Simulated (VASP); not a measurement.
# Si (Fd-3m) in VASP: a series of runs, part 2 of 2

VASP 6.6.1. Earlier steps stand in the parts before.

### Step 4. Vibrations by perturbation theory, PBE

This run uses another cell than the first one, of 20.02 Å³/atom.

INCAR reads:

```
SYSTEM = Si
  ALGO = Normal
  EDIFF = 1E-8
  ENCUT = 500
  GGA = PE
  GGA_COMPAT = .FALSE.
  IBRION = 8
  ISIF = 2
  ISMEAR = 0
  LASPH = .TRUE.
  LCHARG = .TRUE.
  LREAL = .FALSE.
  LWAVE = .FALSE.
  NBANDS = 11
  NELM = 120
  NSW = 1
  PREC = Accurate
  SIGMA = 0.01
```

KPOINTS reads:

```
k-points
0
G
  12 12 12
  0 0 0
```

POSCAR reads:

```
Si
1.0
    0.0000000000      2.7155000000      2.7155000000
    2.7155000000      0.0000000000      2.7155000000
    2.7155000000      2.7155000000      0.0000000000
Si
2
Direct
    0.0000000000      0.0000000000      0.0000000000
    0.2500000000      0.2500000000      0.2500000000
```

Potentials or basis: VASP PAW PBE potentials, release 64 (Si).

On the command line:

```
cat potpaw_PBE.64/Si/POTCAR > POTCAR
mpirun -np 1 vasp_std > vasp.out
```

OUTCAR:

```text
SYSTEM = Si
   EDIFF = 1E-8
   ENCUT = 500
   GGA = PE
   IBRION = 8
   ISIF = 2
   ISMEAR = 0
   LASPH = .TRUE.
   LREAL = .FALSE.
   NELM = 120
   NSW = 1
   PREC = Accurate

 ion  position               nearest neighbor table
   1  0.000  0.000  0.000-   2 2.35   2 2.35   2 2.35   2 2.35
   2  0.250  0.250  0.250-   1 2.35   1 2.35   1 2.35   1 2.35

  LATTYP: Found a face centered cubic cell.
 ALAT       =     5.4310000000
[... 589 lines left out ...]
 ------------------------------------
               1X          1Y          1Z          2X          2Y          2Z
  1X   -13.586151    0.000000    0.000000   13.586151    0.000000    0.000000
  1Y     0.000000  -13.586151    0.000000    0.000000   13.586151    0.000000
  1Z     0.000000    0.000000  -13.586151    0.000000    0.000000   13.586151
  2X    13.586151    0.000000    0.000000  -13.586151    0.000000    0.000000
  2Y     0.000000   13.586151    0.000000    0.000000  -13.586151    0.000000
  2Z     0.000000    0.000000   13.586151    0.000000    0.000000  -13.586151

 Eigenvectors and eigenvalues of the dynamical matrix
 ----------------------------------------------------

   1 f  =   15.377181 THz    96.617679 2PiTHz  512.927551 cm-1    63.594883 meV
             X         Y         Z           dx          dy          dz
      0.000000  0.000000  0.000000     0.000000   -0.707107    0.000000
      1.357750  1.357750  1.357750     0.000000    0.707107    0.000000
[... 21 lines left out ...]
   6 f  =    0.000000 THz     0.000000 2PiTHz    0.000000 cm-1     0.000000 meV
             X         Y         Z           dx          dy          dz
      0.000000  0.000000  0.000000     0.000000    0.000000    0.707107
      1.357750  1.357750  1.357750     0.000000    0.000000    0.707107

--------------------------------------------------------------------------------------------------------

 ELASTIC MODULI CONTR FROM IONIC RELAXATION (kBar)
 Direction    XX          YY          ZZ          XY          YZ          ZX
 --------------------------------------------------------------------------------
 XX           0.0000      0.0000      0.0000      0.0000      0.0000      0.0000
 YY           0.0000      0.0000      0.0000      0.0000      0.0000      0.0000
 ZZ           0.0000      0.0000      0.0000      0.0000      0.0000      0.0000
 XY           0.0000      0.0000      0.0000   -273.2444      0.0000      0.0000
 YZ           0.0000      0.0000      0.0000      0.0000   -273.2444      0.0000
 ZX           0.0000      0.0000      0.0000      0.0000      0.0000   -273.2444
 --------------------------------------------------------------------------------
```

Run time: 3.7 min. Hardware: 1 thread of Intel Xeon 8259CL, shared host; peak memory 0.33 GiB.

Results:

- Highest phonon frequency at Γ: 513 cm⁻¹

Phonon frequencies in cm⁻¹ (negative: imaginary):
```csv
q point,frequencies
"(0.000, 0.000, 0.000)",0 0 0 513 513 513
```

Caveat: the cell stands under pressure or tension, which shifts response properties.

### Step 5. Vibrations by perturbation theory, PBE

This run uses another cell than the first one, of 20.62 Å³/atom.

INCAR reads:

```
PREC     = Accurate       # precision mode
ENCUT    = 500            # plane-wave cutoff, eV
EDIFF    = 1E-8           # SCF threshold, eV
ISMEAR   = 0              # smearing method
SIGMA    = 0.01           # smearing width, eV
LREAL    = F              # projectors in reciprocal space
LASPH    = T              # aspherical terms in the spheres
NELM     = 120            # most SCF steps
ALGO     = Normal         # electronic algorithm
ISIF     = 2              # what is computed and relaxed
LWAVE    = F              # write WAVECAR
LCHARG   = F              # write CHGCAR
GGA      = PE             # functional
IBRION   = 8              # ionic algorithm
NSW      = 1              # ionic steps
GGA_COMPAT= F
```

KPOINTS reads:

```
regular mesh
0
Gamma
  12 12 12
```

POSCAR reads:

```
Si
1.0
    0.0000000000      2.7423878873      2.7423878873
    2.7423878873      0.0000000000      2.7423878873
    2.7423878873      2.7423878873      0.0000000000
Si
2
Direct
    0.0000000000      0.0000000000      0.0000000000
    0.2500000000      0.2500000000      0.2500000000
```

Potentials or basis: VASP PAW PBE potentials, release 64 (Si).

On the command line:

```
cat potpaw_PBE.64/Si/POTCAR > POTCAR
mpirun -np 1 vasp_std > vasp.out
```

OUTCAR:

```text
PREC = Accurate
   ENCUT = 500
   EDIFF = 1E-8
   ISMEAR = 0
   LREAL = F
   LASPH = T
   NELM = 120
   ISIF = 2
   GGA = PE
   IBRION = 8
   NSW = 1

 ion  position               nearest neighbor table
   1  0.000  0.000  0.000-   2 2.37   2 2.37   2 2.37   2 2.37
   2  0.250  0.250  0.250-   1 2.37   1 2.37   1 2.37   1 2.37

  LATTYP: Found a face centered cubic cell.
 ALAT       =     5.4847757746

  Lattice vectors:

 A1 = (   0.0000000000,   2.7423878873,   2.7423878873)
 A2 = (   2.7423878873,   0.0000000000,   2.7423878873)
 A3 = (   2.7423878873,   2.7423878873,   0.0000000000)

Analysis of symmetry for initial positions (statically):
=====================================================================
 Subroutine PRICEL returns:
 Original cell was already a primitive cell.

 Routine SETGRP: Setting up the symmetry group for a
 face centered cubic supercell.

 Subroutine GETGRP returns: Found 48 space group operations
 (whereof 24 operations were pure point group operations)
 out of a pool of 48 trial point group operations.

The static configuration has the point symmetry T_d .
 The point group associated with its full space group is O_h .

Analysis of symmetry for dynamics (positions and initial velocities):
=====================================================================
 Subroutine PRICEL returns:
 Original cell was already a primitive cell.

 Routine SETGRP: Setting up the symmetry group for a
 face centered cubic supercell.

 Subroutine GETGRP returns: Found 48 space group operations
 (whereof 24 operations were pure point group operations)
[... 446 lines left out ...]
 -----------------------------------------------------------------------------------
      0.00000      0.00000      0.00000         0.000000     -0.000000     -0.000000
      1.37119      1.37119      1.37119        -0.000000      0.000000      0.000000
 -----------------------------------------------------------------------------------
    total drift:                                0.000000      0.000000     -0.000000

  FREE ENERGIE OF THE ION-ELECTRON SYSTEM (eV)
  ---------------------------------------------------
  free  energy   TOTEN  =       -10.8488972975 eV

  energy  without entropy=      -10.8488972975  energy(sigma->0) =      -10.84889730

[... ionic steps 2 to 3 ...]

--------------------------------------- Ionic step        4  -------------------------------------------

 Free energy of the ion-electron system (eV)
  ---------------------------------------------------
  ---------------------------------------------------
  free energy    TOTEN  =        -0.01732387 eV

  energy without entropy =       -0.01732387

------------------------ aborting loop because EDIFF is reached ----------------------------------------

 INTERNAL STRAIN TENSOR  FOR ION    1  DIRECTION 1   (eV/Angst):
 -----------------------------------------------------------------------------
    -0.00612  0.00000  0.00000
     0.00000  0.00379  8.38181
     0.00000  8.38181  0.00379

 INTERNAL STRAIN TENSOR FOR ION    2 for displacements in x,y,z  (eV/Angst):
          X           Y           Z          XY          YZ          ZX
  --------------------------------------------------------------------------------
  x     0.00000    -0.00000    -0.00000     0.00000    -8.38181     0.00000
  y    -0.00000     0.00000    -0.00000     0.00000     0.00000    -8.38181
  z    -0.00000    -0.00000     0.00000    -8.38181     0.00000     0.00000

 SECOND DERIVATIVES (NOT SYMMETRIZED)
 ------------------------------------
               1X          1Y          1Z          2X          2Y          2Z
  1X   -12.816365    0.000000    0.000000   12.816365    0.000000    0.000000
  1Y     0.000000  -12.816365    0.000000    0.000000   12.816365    0.000000
  1Z     0.000000    0.000000  -12.816365    0.000000    0.000000   12.816365
  2X    12.816365    0.000000    0.000000  -12.816365    0.000000    0.000000
  2Y     0.000000   12.816365    0.000000    0.000000  -12.816365    0.000000
  2Z     0.000000    0.000000   12.816365    0.000000    0.000000  -12.816365

 Eigenvectors and eigenvalues of the dynamical matrix
 ----------------------------------------------------

   1 f  =   14.935197 THz    93.840609 2PiTHz  498.184539 cm-1    61.766983 meV
             X         Y         Z           dx          dy          dz
      0.000000  0.000000  0.000000     0.000000   -0.707107    0.000000
      1.371194  1.371194  1.371194     0.000000    0.707107    0.000000
[... 21 lines left out ...]
   6 f  =    0.000000 THz     0.000000 2PiTHz    0.000000 cm-1     0.000000 meV
             X         Y         Z           dx          dy          dz
      0.000000  0.000000  0.000000     0.000000    0.000000    0.707107
      1.371194  1.371194  1.371194     0.000000    0.000000    0.707107

--------------------------------------------------------------------------------------------------------

 ELASTIC MODULI CONTR FROM IONIC RELAXATION (kBar)
 Direction    XX          YY          ZZ          XY          YZ          ZX
 --------------------------------------------------------------------------------
 XX          -0.0000      0.0000      0.0000     -0.0000      0.0000     -0.0000
 YY           0.0000     -0.0000      0.0000     -0.0000     -0.0000      0.0000
 ZZ           0.0000      0.0000     -0.0000      0.0000     -0.0000     -0.0000
 XY          -0.0000     -0.0000      0.0000   -212.9143      0.0000      0.0000
 YZ           0.0000     -0.0000     -0.0000      0.0000   -212.9143      0.0000
 ZX          -0.0000      0.0000     -0.0000      0.0000      0.0000   -212.9143
 --------------------------------------------------------------------------------
```

OSZICAR:

```text
N       E                     dE             d eps       ncg     rms          rms(c)
DAV:   1     0.602915828062E+01    0.60292E+01   -0.31500E+03  1152   0.743E+02
DAV:   2    -0.108065543804E+02   -0.16836E+02   -0.16094E+02  1816   0.801E+01
[... 26 lines left out ...]
RMM:   7    -0.173236759757E-01    0.61193E-06    0.75099E-07  7369   0.962E-04    0.740E-05
RMM:   8    -0.173239384218E-01   -0.26245E-06    0.93266E-08  7757   0.128E-04    0.451E-05
RMM:   9    -0.173238398225E-01    0.98599E-07   -0.78163E-08  7420   0.993E-05    0.827E-06
RMM:  10    -0.173238818235E-01   -0.42001E-07   -0.39383E-08  7963   0.136E-05    0.359E-06
RMM:  11    -0.173238657725E-01    0.16051E-07   -0.11374E-08  7416   0.774E-06    0.765E-07
RMM:  12    -0.173238678441E-01   -0.20716E-08   -0.58981E-09  6103   0.236E-06    0.633E-07
 Linear response finished
```

stdout:

```text
POSCAR found type information on POSCAR Si
 POSCAR found :  1 types and       2 ions
 scaLAPACK will be used
 LDA part: xc-table for (Slater+PW92), standard interpolation
 POSCAR, INCAR and KPOINTS ok, starting setup
 FFT: planning ... GRIDC
 FFT: planning ... GRID_SOFT
 FFT: planning ... GRID
 WAVECAR not read
 entering main loop
 Linear response reoptimize wavefunctions to high precision
 Linear response DOF=           1
 Linear response progress:
 first order change of Fermi-energy   0.94487E-04
 force on displaced ion       1 direction 1 : -12.816   0.000   0.000
 Linear response finished
```

It took 3.3 min on 1 thread of Intel Xeon 8259CL, shared host; peak memory 0.29 GiB.

Results:

```yaml
Highest_phonon_frequency_at_Γ: 498 cm⁻¹
```

Phonon frequencies in cm⁻¹ (negative: imaginary):
| q point | frequencies |
| --- | --- |
| (0.000, 0.000, 0.000) | 0 0 0 498 498 498 |
